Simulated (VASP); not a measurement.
Write the native input for VASP 6.6.1 that does the following.

* Task: single point
* Functional: PBE
* Potentials or basis: VASP PAW PBE potentials, release 64 (Nd_3, Bi_d, S), 4f in core
* Cutoff: 500 eV
* k mesh: 4 × 4 × 4
* Occupations: gaussian, width 0.2 eV
* Spin: no spin polarisation
* Dipole correction: no
* Mended: yes
* Further INCAR settings: ALGO = Normal; EDIFF = 1e-06; NBANDS = 38

The structure of NdBi2S3 lies in POSCAR:

```
NdBi2S3
1.0
   -2.8077672954      2.8077672954      5.7814449988
    2.8077672954     -2.8077672954      5.7814449988
    2.8077672954      2.8077672954     -5.7814449988
Nd Bi S
1 2 3
Direct
    0.1521509734      0.1521509734      0.0000000000
    0.8500645400      0.3500645400      0.5000000000
    0.3500645400      0.8500645400      0.5000000000
    0.6267781932      0.1267781932      0.5000000000
    0.1267781932      0.6267781932      0.5000000000
    0.9054388003      0.9054388003      0.0000000000
```

The cell was built from a structure type or drawn by symmetry, and may not be a known phase.

These files were run (other wordings do the same):

INCAR

```
SYSTEM = NdBi2S3
PREC = Accurate
ENCUT = 500
EDIFF = 1E-6
ISMEAR = 0
SIGMA = 0.2
LREAL = .FALSE.
LASPH = .TRUE.
NELM = 200
ALGO = Normal
ISIF = 2
LWAVE = .FALSE.
LCHARG = .TRUE.
GGA = PE
LELF = .TRUE.
LVHAR = .TRUE.
NBANDS = 38
GGA_COMPAT = .FALSE.
LMAXMIX = 6
```

KPOINTS

```
regular mesh
0
G
  4 4 4
  0 0 0
```

Potentials or basis: VASP PAW PBE potentials, release 64 (Nd_3, Bi_d, S), 4f in core.

Run with:

```bash
$ cat potpaw_PBE.64/Nd_3/POTCAR potpaw_PBE.64/Bi_d/POTCAR potpaw_PBE.64/S/POTCAR > POTCAR
$ mpirun -np 1 vasp_std > vasp.out
```

Results of the run:

| Property | Result |
| --- | --- |
| Pressure | 0.1 GPa |
| Largest force | 0.031 eV/Å |
| Band gap on the k mesh | zero (an odd number of electrons rules out a gap without spin polarisation) |

Caveat: spin-orbit coupling is left out, which moves the levels of the heavy elements; the 4f electrons are frozen in the core, so they carry no moment and show no levels; the run has no spin polarisation.

It took 2.5 min on 1 thread of Intel(R) Xeon(R) Platinum 8488C (Sapphire Rapids), on a shared host, peak memory 0.43 GiB.
